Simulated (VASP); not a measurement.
A run of VASP 6.6.1 is set up as follows.

POSCAR

```
W
1.0
   -1.5823400000      1.5823400000      1.5823400000
    1.5823400000     -1.5823400000      1.5823400000
    1.5823400000      1.5823400000     -1.5823400000
W
1
Direct
    0.0000000000      0.0000000000      0.0000000000
```

The input INCAR.step1:

```
SYSTEM = W
PREC = Accurate ; ENCUT = 550
ISMEAR = 1 ; SIGMA = 0.1
LREAL = .False. ; LASPH = .True.
NELM = 120 ; GGA = PE
ALGO = Normal ; EDIFF = 1E-5
LWAVE = .True. ; LCHARG = .False.
GGA_COMPAT = .False. ; IBRION = 2
ISIF = 3 ; EDIFFG = -0.005
NELMIN = 4 ; NSW = 100
```

Contents of INCAR.step2:

```
SYSTEM = W
PREC = Accurate ; ENCUT = 550
EDIFF = 1E-7 ; ISMEAR = 1
SIGMA = 0.1 ; LREAL = .False.
LASPH = .True. ; NELM = 120
ALGO = Normal ; ISIF = 3
LWAVE = .False. ; LCHARG = .False.
METAGGA = R2SCAN ; LMIXTAU = .True.
IBRION = 2 ; NSW = 80
EDIFFG = -0.005 ; ISTART = 1
GGA_COMPAT = .False. ; NELMIN = 4
```

File KPOINTS:

```
Automatic mesh
0
Gamma
  12 12 12
  0 0 0
```

Potentials or basis: VASP PAW PBE potentials, release 64 (W_sv).

Command:

```bash
$ cat potpaw_PBE.64/W_sv/POTCAR > POTCAR
$ cp INCAR.step1 INCAR
$ mpirun -np 1 vasp_std > vasp.out
$ cp INCAR.step2 INCAR
$ mpirun -np 1 vasp_std > vasp.out
```

Q: What does it give for the space group after relaxing (to 0.1 Å)?

A: Im-3m (No. 229).

Q: What does it give for the relaxed cell?

A: a = 2.749 Å, b = 2.749 Å, c = 2.749 Å, α = 109.47°, β = 109.47°, γ = 109.47°.

Q: What does it give for the relaxed volume?

A: 15.99 Å³/atom.

Q: What does it give for the band gap on the k mesh?

A: Zero (bands 7 and 8 overlap by 6.54 eV).

Step by step:
| step | energy change (eV) | largest force (eV/Å) | pressure (GPa) | volume (Å³) |
| --- | --- | --- | --- | --- |
| 1 | 0.0000 | 0.0000 | 2.96 | 15.85 |
| 2 | 0.0163 | 0.0000 | -10.10 | 16.53 |
| 3 | -0.0013 | 0.0000 | -0.03 | 15.99 |

Caveat: the PAW data sets were made with another functional, which shifts forces and pressure a little; spin-orbit coupling is left out, which moves the levels of the heavy elements. Zero-point motion and thermal expansion aren't in these numbers.

The r2SCAN cell relaxation behind this took 3.3 min on one MPI rank of Intel Xeon 8481C. The host was shared, so the time is rough.
